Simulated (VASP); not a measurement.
A run of VASP 6.6.1 is set up as follows.

INCAR

```
  PREC = Accurate
  ENCUT = 600
  EDIFF = 1E-6
  ISMEAR = -1
  SIGMA = 0.01
  LREAL = False
  LASPH = True
  NELM = 120
  ALGO = Normal
  ISIF = 2
  LWAVE = False
  LCHARG = False
  GGA = PE
  NBANDS = 11
  GGA_COMPAT = False
```

Contents of KPOINTS:

```
Automatic mesh
0
Gamma
  7 7 7
```

POSCAR

```
BeTe
1.0
    0.0000000000      2.8319637175      2.8319637175
    2.8319637175      0.0000000000      2.8319637175
    2.8319637175      2.8319637175      0.0000000000
Be Te
1 1
Direct
    0.0000000000      0.0000000000      0.0000000000
    0.2500000000      0.2500000000      0.2500000000
```

Potentials or basis: VASP PAW PBE potentials, release 64 (Be, Te).

Command:

```bash
$ cat potpaw_PBE.64/Be/POTCAR potpaw_PBE.64/Te/POTCAR > POTCAR
$ mpirun -np 1 vasp_std > vasp.out
```

**Question.** Estimate the pressure.

**Answer.** 0.1 GPa.

**Question.** Estimate the band gap on the k mesh.

**Answer.** 2.07 eV (least direct gap 3.62 eV).

Caveat: spin-orbit coupling is left out, which moves the levels of the heavy elements; an odd mesh through Γ misses points on the zone boundary, where band edges can lie.

Time and hardware: the PBE single point behind this (2 atoms in its input) needed 9.4 s (wall time) on one MPI rank of AMD EPYC 7R13 (Zen 3). The host was shared with other jobs, which can slow a run.
